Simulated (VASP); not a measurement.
Set up this calculation in VASP 6.6.1, as the native input.

```
Task                   : relaxation of cell and atoms
Functional             : PBEsol
Potentials or basis    : VASP PAW PBE potentials, release 64 (Cd, S)
Cutoff                 : 500 eV
k mesh                 : 6 × 6 × 6
Occupations            : fermi-dirac, width 0.03 eV
Spin                   : no spin polarisation
Dipole correction      : no
Further INCAR settings : ALGO = Normal; EDIFF = 1e-07; IBRION = 2; EDIFFG = -0.01; NSW = 100; ISIF = 3
```

The structure of CdS lies in POSCAR:

```
CdS
1.0
    2.0060509100     -5.7400754100      0.0000000000
    2.0060509100      5.7400754100      0.0000000000
    0.0000000000      0.0000000000      4.4307406800
Cd S
2 2
Direct
    0.3868549800      0.6131450200      0.7500000000
    0.6131450200      0.3868549800      0.2500000000
    0.8565043900      0.1434956100      0.2500000000
    0.1434956100      0.8565043900      0.7500000000
```

The input as run:

INCAR

```
SYSTEM = CdS
PREC     = Accurate       ! precision mode
ENCUT    = 500            ! plane-wave cutoff, eV
EDIFF    = 1E-7           ! SCF threshold, eV
ISMEAR   = -1             ! smearing method
SIGMA    = 0.03           ! smearing width, eV
LREAL    = .FALSE.        ! projectors in reciprocal space
LASPH    = .TRUE.         ! aspherical terms in the spheres
NELM     = 120            ! most SCF steps
ALGO     = Normal         ! electronic algorithm
ISIF     = 3              ! what is computed and relaxed
LWAVE    = .FALSE.        ! write WAVECAR
LCHARG   = .FALSE.        ! write CHGCAR
GGA      = PS             ! functional
IBRION   = 2              ! ionic algorithm
NSW      = 100            ! ionic steps
EDIFFG   = -0.01          ! ionic threshold
GGA_COMPAT= .FALSE.      
NELMIN   = 4
```

KPOINTS

```
Automatic mesh
0
G
  6 6 6
  0 0 0
```

Potentials or basis: VASP PAW PBE potentials, release 64 (Cd, S).

Run with:

```console
$ cat potpaw_PBE.64/Cd/POTCAR potpaw_PBE.64/S/POTCAR > POTCAR
$ mpirun -np 1 vasp_std > vasp.out
```

It gave:

```json
{
 "Relaxed volume": "21.77 Å³/atom",
 "Relaxed cell": "a = 6.506 Å, b = 6.506 Å, c = 3.765 Å, α = 90.00°, β = 90.00°, γ = 146.88°",
 "Space group after relaxing (to 0.1 Å)": "Cmcm (No. 63)",
 "Energy gained by relaxing": "383.7 meV/atom",
 "Ionic steps": "23",
 "Pressure after relaxing": "0.0 GPa",
 "Largest force after relaxing": "0.004 eV/Å",
 "Band gap on the k mesh": "0.29 eV (least direct gap 1.11 eV)"
}
```

Caveat: semilocal functionals underestimate gaps, and a narrow one can read as zero; a cell axis changed by over 15 % at a fixed basis, so the end point is rough; the PAW data sets were made with another functional, which shifts forces and pressure a little.

Wall time 41 min on 1 thread of Oxide Virtual Turin-like Processor, on a shared host, peak memory 0.3 GiB.
